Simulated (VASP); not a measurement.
Wanted: the native input for a VASP 6.6.1 run.

| Quantity | Value |
| --- | --- |
| Task | single point |
| Functional | PBE exchange alone |
| Potentials or basis | VASP PAW PBE potentials, release 64 (Pb_d, S) |
| Cutoff | 520 eV |
| k mesh | 7 × 7 × 6 |
| Occupations | fermi-dirac, width 0.05 eV |
| Spin | no spin polarisation |
| Dipole correction | no |
| Further INCAR settings | ALGO = Normal; EDIFF = 1e-06; NBANDS = 28 |

The structure of PbS lies in POSCAR:

```
PbS
1.0
    2.2615159648     -8.7071307252      0.0000000000
    2.2615159648      8.7071307252      0.0000000000
    0.0000000000      0.0000000000      4.5301498708
Pb S
2 2
Direct
    0.1674455484      0.8325544516      0.2500000000
    0.8325544516      0.1674455484      0.7500000000
    0.3277217452      0.6722782548      0.2500000000
    0.6722782548      0.3277217452      0.7500000000
```

These files were run (other wordings do the same):

INCAR

```
PREC = Accurate
ENCUT = 520
EDIFF = 1E-6
ISMEAR = -1
SIGMA = 0.05
LREAL = False
LASPH = True
NELM = 80
ALGO = Normal
ISIF = 2
LWAVE = False
LCHARG = True
GGA = PE
ALDAC = 0.0
AGGAC = 0.0
LELF = True
LVHAR = True
NBANDS = 28
```

KPOINTS

```
Automatic mesh
0
Gamma
  7 7 6
```

Potentials or basis: VASP PAW PBE potentials, release 64 (Pb_d, S).

Command:

```console
$ cat potpaw_PBE.64/Pb_d/POTCAR potpaw_PBE.64/S/POTCAR > POTCAR
$ mpirun -np 1 vasp_std > vasp.out
```

It gave:

| Property | Result |
| --- | --- |
| Pressure | 0.0 GPa |
| Largest force | 0.003 eV/Å |
| Band gap on the k mesh | 1.68 eV (least direct gap 1.71 eV) |

Caveat: spin-orbit coupling is left out, which moves the levels of the heavy elements.

Wall time 4.4 min on 1 thread of Intel(R) Xeon(R) 6975P-C (Granite Rapids), with other jobs on the host, peak memory 0.58 GiB.
